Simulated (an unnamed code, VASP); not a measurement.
Two plane-wave programs on Si

```
Si
1.0
     7.23491   -1.85618   -0.00496
     7.23491    1.85618   -0.00496
    -0.78619    0.00000    6.31989
Si
8
Direct
  0.05566 0.05566 0.87412
  0.94434 0.94434 0.12588
  0.55923 0.55923 0.65364
  0.44077 0.44077 0.34636
  0.21289 0.21289 0.05707
  0.78711 0.78711 0.94293
  0.72703 0.72703 0.58560
  0.27297 0.27297 0.41440
```

Change from the starting cell: strain +0.0400 x Voigt [1, -1, 0, 0, 0, 0], atoms carried along.

Alike in both runs: task single point; functional PBE; k mesh 10 × 10 × 6; occupations gaussian, width 0.03 eV; no spin polarisation.

|  | VASP | unnamed code |
| --- | --- | --- |
| version | VASP 6.6.1 | unnamed code |
| potentials or method | VASP PAW PBE potentials, release 64 (Si) | scalar-relativistic, plane waves, PAW |
| plane-wave cutoff (eV) | 520 | 420 |
| valence electrons in the cell | 32 | 32 |

```csv
,VASP,unnamed code,unnamed code less VASP
gap on the k mesh at the Fermi level (eV),0.63,0.63,0.000
least direct gap on the mesh (eV),0.94,0.94,-0.001
pressure (GPa),0.7,0.7,+0.07
"traceless stress, the component that is largest in VASP (GPa)",6.96,6.94,-0.023
rms of the force components (eV/Å),0.348,0.351,+0.0023
```

Atom by atom the forces differ by 0.003 eV/Å (rms over components).

Time and hardware:

- unnamed code: 32 s of wall time on 2 threads of an Intel Xeon at 2.7 GHz, started by `dft run input.yaml --threads 2 --pin off --max-ram 5120MiB --backend cpu --events-out ev --progress --plain --runs-dir out`.

Each run was timed once on a shared host, so it is rough. A run may also have computed things that aren't shown. The unnamed code was a development build. These times show the scale of the cost.
